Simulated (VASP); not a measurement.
Input of a VASP 6.6.1 run:

Contents of INCAR:

```
  PREC = Accurate
  ENCUT = 600
  EDIFF = 1E-6
  ISMEAR = 0
  SIGMA = 0.05
  LREAL = False
  LASPH = True
  NELM = 120
  ALGO = Normal
  ISIF = 2
  LWAVE = False
  LCHARG = False
  GGA = CA
  NBANDS = 38
  GGA_COMPAT = False
```

The input KPOINTS:

```
regular mesh
0
Gamma
  6 9 6
```

File POSCAR:

```
SiNi
1.0
    5.1731000000      0.0000000000      0.0000000000
    0.0000000000      3.3381000000      0.0000000000
    0.0000000000      0.0000000000      5.6049000000
Si Ni
4 4
Direct
    0.3212800000      0.7500000000      0.0825000000
    0.1787200000      0.2500000000      0.5825000000
    0.8212800000      0.7500000000      0.4175000000
    0.6787200000      0.2500000000      0.9175000000
    0.0077900000      0.2500000000      0.1875200000
    0.4922100000      0.7500000000      0.6875200000
    0.5077900000      0.2500000000      0.3124800000
    0.9922100000      0.7500000000      0.8124800000
```

Potentials or basis: VASP PAW LDA potentials, release 64 (Si, Ni).

The run is started by

```bash
$ cat potpaw_LDA.64/Si/POTCAR potpaw_LDA.64/Ni/POTCAR > POTCAR
$ mpirun -np 1 vasp_std > vasp.out
```

**Question.** Estimate the band gap on the k mesh.

**Answer.** Zero (bands 28 and 29 overlap by 1.70 eV).

**Question.** What does it give for the pressure?

**Answer.** -8.7 GPa.

**Question.** Estimate the largest force.

**Answer.** 0.168 eV/Å.

Stress tensor (GPa, compression positive):
```
-8.36  0.00  0.00
 0.00 -8.54  0.00
 0.00  0.00 -9.16
```

Caveat: the cell stands under tension. Spin polarisation is off, so any magnetic state and its effect on volume and gap are missing.

Time and hardware: the LDA single point behind this (8 atoms in its input) needed 4.2 min of wall time on one MPI rank of virtual AMD Turin. The host was shared, so the time is rough.
